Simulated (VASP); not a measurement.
# ZnS (R3m) in VASP: single point with PBEsol

Aim: the single point of ZnS with PBEsol.

Everything below comes from runs of VASP 6.6.1. Logs are shortened: lines on timing, memory, paths and dates and some standing lists are left out, and cuts for length are marked.

## 1. The cell of the first run

The structure is trigonal, space group R3m (No. 160). Conventional cell: a = 3.808 Å, b = 3.808 Å, c = 37.373 Å, α = 90.00°, β = 90.00°, γ = 120.00°. Zn (site symmetry 3m) has 4 S at 2.33 Å within 3.1 Å. Zn (site symmetry 3m) has 4 S at 2.33 Å within 3.1 Å. Within 3.1 Å of Zn (site symmetry 3m) lie 4 S at 2.33 to 2.34 Å. Within 3.1 Å of Zn (site symmetry 3m) lie 4 S at 2.33 to 2.34 Å. S (site symmetry 3m) has 4 Zn at 2.33 to 2.34 Å within 3.1 Å. S (site symmetry 3m) has 4 Zn at 2.33 to 2.34 Å within 3.1 Å. S (site symmetry 3m) has 4 Zn at 2.33 Å within 3.1 Å. S (site symmetry 3m) has 4 Zn at 2.33 Å within 3.1 Å.

## 2. Single point, PBEsol

File INCAR:

```
ALGO = Normal
EDIFF = 1E-6
ENCUT = 520
GGA = PS
ISIF = 2
ISMEAR = 0
LASPH = T
LCHARG = F
LREAL = F
LWAVE = F
NBANDS = 46
NELM = 100
PREC = Accurate
SIGMA = 0.01
```

File KPOINTS:

```
k-points
0
Gamma
  6 6 6
```

File POSCAR:

```
ZnS
1.0
    1.9040000000      1.0992800000     12.4576200000
   -1.9040000000      1.0992800000     12.4576200000
    0.0000000000     -2.1985500000     12.4576200000
Zn S
4 4
Direct
    0.5833500000      0.5833500000      0.5833500000
    0.9999500000      0.9999500000      0.9999500000
    0.4166100000      0.4166100000      0.4166100000
    0.1666666667      0.1666666667      0.1666666667
    0.3540800000      0.3540800000      0.3540800000
    0.1041600000      0.1041600000      0.1041600000
    0.5209000000      0.5209000000      0.5209000000
    0.9374900000      0.9374900000      0.9374900000
```

Potentials or basis: VASP PAW PBE potentials, release 64 (Zn, S).

The run is started by

```
$ cat potpaw_PBE.64/Zn/POTCAR potpaw_PBE.64/S/POTCAR > POTCAR
$ mpirun -np 1 vasp_std > vasp.out
```

OUTCAR:

```text
EDIFF = 1E-6
   ENCUT = 520
   GGA = PS
   ISIF = 2
   ISMEAR = 0
   LASPH = T
   LREAL = F
   NELM = 100
   PREC = Accurate

 ion  position               nearest neighbor table
   1  0.583  0.583  0.583-   8 2.33   8 2.33   8 2.33   7 2.33
   2  1.000  1.000  1.000-   5 2.33   5 2.33   5 2.33   8 2.33
   3  0.417  0.417  0.417-   6 2.33   6 2.33   6 2.33   5 2.34
   4  0.167  0.167  0.167-   7 2.33   7 2.33   7 2.33   6 2.34
   5  0.354  0.354  0.354-   2 2.33   2 2.33   2 2.33   3 2.34
   6  0.104  0.104  0.104-   3 2.33   3 2.33   3 2.33   4 2.34
   7  0.521  0.521  0.521-   4 2.33   4 2.33   4 2.33   1 2.33
   8  0.937  0.937  0.937-   1 2.33   1 2.33   1 2.33   2 2.33

  LATTYP: Found a trigonal (rhomboedric) cell.
 ALAT       =    12.6501355164
 COS(alpha) =     0.9546920324

  Lattice vectors:

 A1 = (   1.9040000000,   1.0992800000,  12.4576200000)
 A2 = (  -1.9040000000,   1.0992800000,  12.4576200000)
 A3 = (   0.0000000000,  -2.1985500000,  12.4576200000)

Analysis of symmetry for initial positions (statically):
=====================================================================
 Subroutine PRICEL returns:
 Original cell was already a primitive cell.

 Routine SETGRP: Setting up the symmetry group for a
 trigonal (rhombohedral) supercell.

 Subroutine GETGRP returns: Found  6 space group operations
 (whereof  6 operations were pure point group operations)
 out of a pool of 12 trial point group operations.

The static configuration has the point symmetry C_3v.

Analysis of symmetry for dynamics (positions and initial velocities):
=====================================================================
 Subroutine PRICEL returns:
 Original cell was already a primitive cell.

 Routine SETGRP: Setting up the symmetry group for a
 trigonal (rhombohedral) supercell.

 Subroutine GETGRP returns: Found  6 space group operations
 (whereof  6 operations were pure point group operations)
 out of a pool of 12 trial point group operations.

The dynamic configuration has the point symmetry C_3v.

 Subroutine INISYM returns: Found  6 space group operations
 (whereof  6 operations are pure point group operations),
 and found     1 'primitive' translations

----------------------------------------------------------------------------------------

                                     Primitive cell

  volume of cell :     156.4445

  direct lattice vectors                    reciprocal lattice vectors
     1.904000000  1.099280000 12.457620000     0.262605042  0.151614850  0.026757344
    -1.904000000  1.099280000 12.457620000    -0.262605042  0.151614850  0.026757344
     0.000000000 -2.198550000 12.457620000     0.000000000 -0.303229700  0.026757466

  length of vectors
    12.650135516 12.650135516 12.650135105     0.304408322  0.304408322  0.304407971

  position of ions in fractional coordinates (direct lattice)
     0.583350000  0.583350000  0.583350000
     0.999950000  0.999950000  0.999950000
     0.416610000  0.416610000  0.416610000
     0.166666667  0.166666667  0.166666667
     0.354080000  0.354080000  0.354080000
     0.104160000  0.104160000  0.104160000
     0.520900000  0.520900000  0.520900000
     0.937490000  0.937490000  0.937490000

  ion indices of the primitive-cell ions
   primitive index   ion index
                 1           1
                 2           2
                 3           3
                 4           4
                 5           5
                 6           6
                 7           7
                 8           8

----------------------------------------------------------------------------------------

 KPOINTS: k-points

Automatic generation of k-mesh.
 Grid dimensions read from file:
 generate k-points for:    6    6    6

 Generating k-lattice:

  Cartesian coordinates                     Fractional coordinates (reciprocal lattice)
     0.043767507  0.025269142  0.004459557     0.166666667 -0.000000000 -0.000000000
    -0.043767507  0.025269142  0.004459557    -0.000000000  0.166666667 -0.000000000
     0.000000000 -0.050538283  0.004459578     0.000000000  0.000000000  0.166666667

  Length of vectors
     0.050734720  0.050734720  0.050734662

  Shift w.r.t. Gamma in fractional coordinates (k-lattice)
     0.000000000  0.000000000  0.000000000

 Subroutine IBZKPT returns following result:
 ===========================================

 Found     32 irreducible k-points:

 Following reciprocal coordinates:
            Coordinates               Weight
  0.000000  0.000000  0.000000      1.000000
  0.166667 -0.000000  0.000000      6.000000
  0.333333  0.000000  0.000000      6.000000
  0.500000  0.000000  0.000000      3.000000
  0.166667  0.166667  0.000000      6.000000
  0.333333  0.166667  0.000000     12.000000
[... 16 lines left out ...]
  0.500000  0.500000  0.166667      6.000000
 -0.333333  0.500000  0.166667     12.000000
 [... further k-points ...]
   k-points           NKPTS =     32   k-points in BZ     NKDIM =     32   number of bands    NBANDS=     46
   number of dos      NEDOS =    301   number of ions     NIONS =      8
   total plane-waves  NPLWV = 884736
   dimension x,y,z NGX =    96 NGY =   96 NGZ =   96
   dimension x,y,z NGXF=   192 NGYF=  192 NGZF=  192
   ions per type =               4   4
   NGX,Y,Z   is equivalent  to a cutoff of  12.62, 12.62, 12.62 a.u.
   NGXF,Y,Z  is equivalent  to a cutoff of  25.23, 25.23, 25.23 a.u.
 SYSTEM =  unknown system
   PREC   = accura    normal or accurate (medium, high low for compatibility)
   ISTART =      0    job   : 0-new  1-cont  2-samecut
   ICHARG =      2    charge: 1-file 2-atom 10-const
   ISPIN  =      1    spin polarized calculation?
   LNONCOLLINEAR =      F non collinear calculations
   LSORBIT =      F    spin-orbit coupling
   LASPH  =      T    aspherical Exc in radial PAW
   ENCUT  =  520.0 eV  38.22 Ry    6.18 a.u.  23.52 23.52 23.52*2*pi/ulx,y,z
   NELM   =    100;   NELMIN=  2; NELMDL= -5     # of ELM steps
   EDIFF  = 0.1E-05   stopping-criterion for ELM
   LREAL  =      F    real-space projection
   EDIFFG = 0.1E-04   stopping-criterion for IOM
   NSW    =      0    number of steps for IOM
   IBRION =     -1    ionic relax: 0-MD 1-quasi-New 2-CG
   NFREE  =      0    steps in history (QN), initial steepest desc. (CG)
   ISIF   =      2    stress and relaxation
   ISYM   =      2    0-nonsym 1-usesym 2-fastsym
   POTIM  = 0.5000    time-step for ionic-motion
   TEBEG  =    0.0;   TEEND  =   0.0 temperature during run
   PSTRESS=    0.0 pullay stress
   NELECT =      72.0000    total number of electrons
   NUPDOWN=      -1.0000    fix difference up-down
   EMIN   =  10.00;   EMAX   =-10.00  energy-range for DOS
   EFERMI =   0.00;   METHOD = LEGACY
   ISMEAR =     0;   SIGMA  =   0.01  broadening in eV -4-tet -1-fermi 0-gaus
   EFERMI_NEDOS =   21; number of points for ismear=-14 and -15
   IALGO  =     38    algorithm
   IMIX   =      4    mixing-type and parameters
     AMIX     =   0.40;   BMIX     =  1.00
     AMIX_MAG =   1.60;   BMIX_MAG =  1.00
  volume/ion in A,a.u.               =      19.56       131.97
  Fermi-wavevector in a.u.,A,eV,Ry     =   1.263957  2.388532 21.736488  1.597587
  Thomas-Fermi vector in A             =   2.397287
   LORBIT       =      0    0 simple, 1 ext, 2 COOP (PROOUT), +10 PAW based schemes
   GGA     = PS    functional components
   LHFCALC =     F    Hartree Fock is set to
   AEXX    =    0.0000 exact exchange contribution
   IVDW    =     0    specifies the selected vdW correction
   LEPSILON=     F    determine dielectric tensor
   LRPA    =     F    only Hartree local field effects (RPA)
 non-spin polarized calculation
 Gauss-broadening in eV      SIGMA  =   0.01
  energy-cutoff  :      520.00
  volume of cell :      156.44
 maximum number of plane-waves:      4247
 NGX is ok and might be reduce to    96

 number of electron      71.9999970 magnetization

 Free energy of the ion-electron system (eV)
  ---------------------------------------------------
  ext. energy  EPLUGINS =         0.00000000
  ---------------------------------------------------
  free energy    TOTEN  =       -30.33145223 eV

  energy without entropy =      -30.33145223  energy(sigma->0) =      -30.33145223

 E-fermi :   2.2077     XC(G=0):  -9.8864

 val. band max:        2.1045696431   @ k =   0.0000   0.0000   0.0000
 cond. band min:       4.1557281273   @ k =   0.0000   0.0000   0.0000
 fundamental gap:      2.0511584842
 Fermi energy:         2.2077001127

 k-point     1 :       0.0000    0.0000    0.0000
  band No.  band energies     occupation
      1     -11.1244      2.00000
      2     -10.6867      2.00000
      3     -10.6860      2.00000
      4     -10.1598      2.00000
      5      -4.3057      2.00000
      6      -4.3001      2.00000
[... 38 lines left out ...]
     45       8.8777      0.00000
     46       8.8834      0.00000

 k-point     2 :       0.1667   -0.0000    0.0000
  band No.  band energies     occupation
      1     -10.9353      2.00000
      2     -10.5721      2.00000
      3     -10.4919      2.00000
      4     -10.0609      2.00000
      5      -4.3249      2.00000
      6      -4.2979      2.00000
[... 38 lines left out ...]
     45       8.8365      0.00000
     46       8.9027      0.00000

 k-point     3 :       0.3333    0.0000    0.0000
  band No.  band energies     occupation
      1     -10.4773      2.00000
      2     -10.2631      2.00000
      3     -10.1184      2.00000
      4      -9.8871      2.00000
      5      -4.3443      2.00000
      6      -4.3005      2.00000
[... 38 lines left out ...]
     45       9.3243      0.00000
     46       9.6839      0.00000

 k-point     4 :       0.5000    0.0000    0.0000
  band No.  band energies     occupation
      1     -10.1247      2.00000
      2     -10.1157      2.00000
      3      -9.8874      2.00000
      4      -9.8859      2.00000
      5      -4.3380      2.00000
      6      -4.2921      2.00000
[... 920 lines left out ...]
     45       8.9848      0.00000
     46       9.7099      0.00000

 k-point    23 :       0.5000    0.5000    0.1667
  band No.  band energies     occupation
      1     -10.4432      2.00000
      2     -10.3471      2.00000
      3     -10.0326      2.00000
      4      -9.9229      2.00000
      5      -4.3495      2.00000
      6      -4.2877      2.00000
[... 38 lines left out ...]
     45       9.0564      0.00000
     46       9.8580      0.00000

 k-point    24 :      -0.3333    0.5000    0.1667
  band No.  band energies     occupation
      1     -10.1589      2.00000
      2     -10.1005      2.00000
      3      -9.9160      2.00000
      4      -9.8553      2.00000
      5      -4.2771      2.00000
      6      -4.2158      2.00000
[... 38 lines left out ...]
     45       8.9632      0.00000
     46       9.3736      0.00000

 [... further k-points ...]

------------------------ aborting loop because EDIFF is reached ----------------------------------------

  FORCE on cell =-STRESS in cart. coord.  units (eV):
  Direction    XX          YY          ZZ          XY          YZ          ZX
  --------------------------------------------------------------------------------------
  -------------------------------------------------------------------------------------
  Total       -1.1046006     -1.1046042     -1.1060518      0.0000000     -0.0000003      0.0000000
  in kB      -11.3124218    -11.3124579    -11.3272835      0.0000000     -0.0000030      0.0000000
  external PRESSURE =     -11.3173877 kB  Pullay stress =       0.0000000 kB

 VOLUME and BASIS-vectors are now :
 -----------------------------------------------------------------------------
  energy-cutoff  :      520.00
  volume of cell :      156.44
      direct lattice vectors                 reciprocal lattice vectors
     1.904000000  1.099280000 12.457620000     0.262605042  0.151614850  0.026757344
    -1.904000000  1.099280000 12.457620000    -0.262605042  0.151614850  0.026757344
     0.000000000 -2.198550000 12.457620000     0.000000000 -0.303229700  0.026757466

 POSITION                                       TOTAL-FORCE (eV/Angst)
 -----------------------------------------------------------------------------------
      0.00000      0.00001     21.80146         0.000000     -0.000000     -0.002788
      0.00000      0.00001     37.37099         0.000000     -0.000000     -0.014488
      0.00000      0.00000     15.56991         0.000000     -0.000000     -0.011117
      0.00000      0.00000      6.22881         0.000000      0.000000      0.005025
      0.00000      0.00000     13.23298         0.000000      0.000000      0.003197
      0.00000      0.00000      3.89276         0.000000      0.000000      0.002206
      0.00000      0.00001     19.46752         0.000000      0.000000      0.010051
      0.00000      0.00001     35.03668         0.000000      0.000000      0.007914
 -----------------------------------------------------------------------------------
    total drift:                                0.000000      0.000248      0.000370

  FREE ENERGIE OF THE ION-ELECTRON SYSTEM (eV)
  ---------------------------------------------------
  free  energy   TOTEN  =       -30.3314522323 eV

  energy  without entropy=      -30.3314522323  energy(sigma->0) =      -30.33145223
```

Run time: 52 min. Hardware: 1 thread of AMD EPYC 7R13 (Zen 3), shared host; peak memory 1.4 GiB.

Results:

| Quantity | Value |
| --- | --- |
| Free energy | -30.3315 eV |
| Pressure | -1.1 GPa |
| Largest force | 0.014 eV/Å |
| Band gap on the k mesh | 2.05 eV |

Forces on the atoms (eV/Å):
```
Zn   0.000  0.000 -0.003
Zn   0.000  0.000 -0.014
Zn   0.000  0.000 -0.011
Zn   0.000  0.000  0.005
S    0.000  0.000  0.003
S    0.000  0.000  0.002
S    0.000  0.000  0.010
S    0.000  0.000  0.008
```

Caveat: the PAW data sets were made with another functional, which shifts forces and pressure a little. A k mesh can miss the band edges.
